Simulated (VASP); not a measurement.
Set up this calculation in VASP 6.6.1, as the native input.

```
Task                   : single point
Functional             : PBE
Potentials or basis    : VASP PAW PBE potentials, release 64 (Ga_d, P)
Cutoff                 : 500 eV
k mesh                 : 6 × 6 × 6
Occupations            : gaussian, width 0.01 eV
Spin                   : no spin polarisation
Dipole correction      : no
Further INCAR settings : ALGO = Normal; EDIFF = 1e-06; NBANDS = 16
```

The structure of GaP lies in POSCAR:

```
GaP
1.0
    0.0000000000      2.7253992990      2.7253992990
    2.7253992990      0.0000000000      2.7253992990
    2.7253992990      2.7253992990      0.0000000000
Ga P
1 1
Direct
    0.0000000000      0.0000000000      0.0000000000
    0.2500000000      0.2500000000      0.2500000000
```

These files were run (other wordings do the same):

INCAR

```
SYSTEM = GaP
PREC     = Accurate       ! precision mode
ENCUT    = 500            ! plane-wave cutoff, eV
EDIFF    = 1E-6           ! SCF threshold, eV
ISMEAR   = 0              ! smearing method
SIGMA    = 0.01           ! smearing width, eV
LREAL    = .False.        ! projectors in reciprocal space
LASPH    = .True.         ! aspherical terms in the spheres
NELM     = 120            ! most SCF steps
ALGO     = Normal         ! electronic algorithm
ISIF     = 2              ! what is computed and relaxed
LWAVE    = .False.        ! write WAVECAR
LCHARG   = .False.        ! write CHGCAR
GGA      = PE             ! functional
NBANDS   = 16             ! bands
GGA_COMPAT= .False.
```

KPOINTS

```
regular mesh
0
Gamma
  6 6 6
  0 0 0
```

Potentials or basis: VASP PAW PBE potentials, release 64 (Ga_d, P).

Command:

```bash
$ cat potpaw_PBE.64/Ga_d/POTCAR potpaw_PBE.64/P/POTCAR > POTCAR
$ mpirun -np 1 vasp_std > vasp.out
```

Results of the run:

| Item | Value |
| --- | --- |
| Pressure | 2.4 GPa |
| Band gap on the k mesh | 1.65 eV (least direct gap 1.82 eV) |

It took 19 s on 1 thread of Intel Xeon 8481C, with other jobs on the host, peak memory 0.15 GiB.
